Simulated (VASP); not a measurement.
**SnTe: single point with HSE06**

Crystal: SnTe.

```
Sn Te
1.0
     0.00000    3.34882    3.17727
     3.34882    0.00000    3.17727
     3.34882    3.34882    0.00000
Sn Te
1 1
Direct
  0.00000 0.00000 0.00000
  0.50000 0.50000 0.50000
```

This cell differs from its parent crystal: epitaxial xy strain +5.0%.

```yaml
Program: VASP 6.6.1
Task: single point
Functional: HSE06
Potentials_or_basis: VASP PAW PBE potentials, release 64 (Sn_d, Te)
Cutoff: 520 eV
k_mesh: 6 × 6 × 6
Occupations: gaussian, width 0.01 eV
Spin: no spin polarisation
Dipole_correction: no
Grid_for_exact_exchange_PRECFOCK: Normal
Further_INCAR_settings: ALGO = Normal; EDIFF = 1e-06; NBANDS = 17
Share_of_exact_exchange: 0.25
Screening_parameter: 0.2079 1/Å
```

```
Pressure               : -3.5 GPa
Band gap on the k mesh : 0.40 eV
```

Stress tensor (GPa, compression positive):
```
-4.98  0.00  0.00
 0.00 -4.98  0.00
 0.00  0.00 -0.48
```

Levels at points of the mesh, in eV from the valence-band top:
```csv
k point,band 7,band 8,band 9,band 10,band 11,band 12,band 13,band 14
"(0.00, 0.00, 0.00)",-5.41,-2.41,-1.81,-1.81,3.36,3.36,4.58,5.44
"(0.50, 0.00, 0.00)",-8.51,-1.74,-1.66,0.00,0.40,0.83,1.06,8.23
"(0.50, 0.50, 0.00)",-7.06,-5.34,-3.56,-3.56,3.01,4.98,4.98,6.92
"(0.50, 0.00, 0.50)",-6.79,-5.19,-3.77,-3.14,3.14,4.55,5.85,6.11
```

It took 60 min on 2 MPI ranks on Intel(R) Xeon(R) Platinum 8488C (Sapphire Rapids), with other jobs on the host, peak memory 0.35 GiB a rank.

Caveat: the cell differs from its parent crystal (epitaxial xy strain +5.0%); the cell stands under tension; the PAW data sets were made with another functional, which shifts forces and pressure a little; spin-orbit coupling is left out, which moves the levels of the heavy elements. A k mesh can miss the band edges.
